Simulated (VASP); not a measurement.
AlFe: single point with PBEsol

AlFe:

```
Al Fe
1.0
     2.84131    0.00000    0.00000
     0.00000    2.84131    0.00000
     0.00000    0.00000    2.84131
Al Fe
1 1
Direct
  0.00000 0.00000 0.00000
  0.50000 0.50000 0.50000
```

```yaml
Program: VASP 6.6.1
Task: single point
Functional: PBEsol
Potentials_or_basis: VASP PAW PBE potentials, release 64 (Al, Fe)
Cutoff: 600 eV
k_mesh: 6 × 6 × 6
Occupations: fermi-dirac, width 0.1 eV
Spin: no spin polarisation
```

* Pressure: 0.1 GPa
* Band gap on the k mesh: zero (an odd number of electrons rules out a gap without spin polarisation)

Levels at points of the mesh, in eV from the Fermi level:
```tsv
k point	band 2	band 3	band 4	band 5	band 6	band 7	band 8	band 9
(0.00, 0.00, 0.00)	-2.34	-2.34	0.18	0.18	0.18	6.70	6.70	6.70
(0.50, 0.00, 0.00)	-6.01	-1.65	-0.87	-0.87	0.32	1.34	8.87	11.42
(0.50, 0.50, 0.00)	-2.38	-2.02	-2.02	-0.62	-0.62	0.88	3.67	4.71
(0.50, 0.50, 0.50)	-3.41	-3.41	0.92	0.92	3.15	3.15	3.15	4.73
```

It took 6.6 s on 1 thread of AMD EPYC 7R43 64-Core Processor (Zen 3), on a shared host, peak memory 0.1 GiB.

Caveat: the k points lie up to 0.37 Å⁻¹ apart, too coarse for converged energies and pressures of a metal; the PAW data sets were made with another functional, which shifts forces and pressure a little; the run has no spin polarisation. Spin polarisation is off, so any magnetic state and its effect on volume and gap are missing.
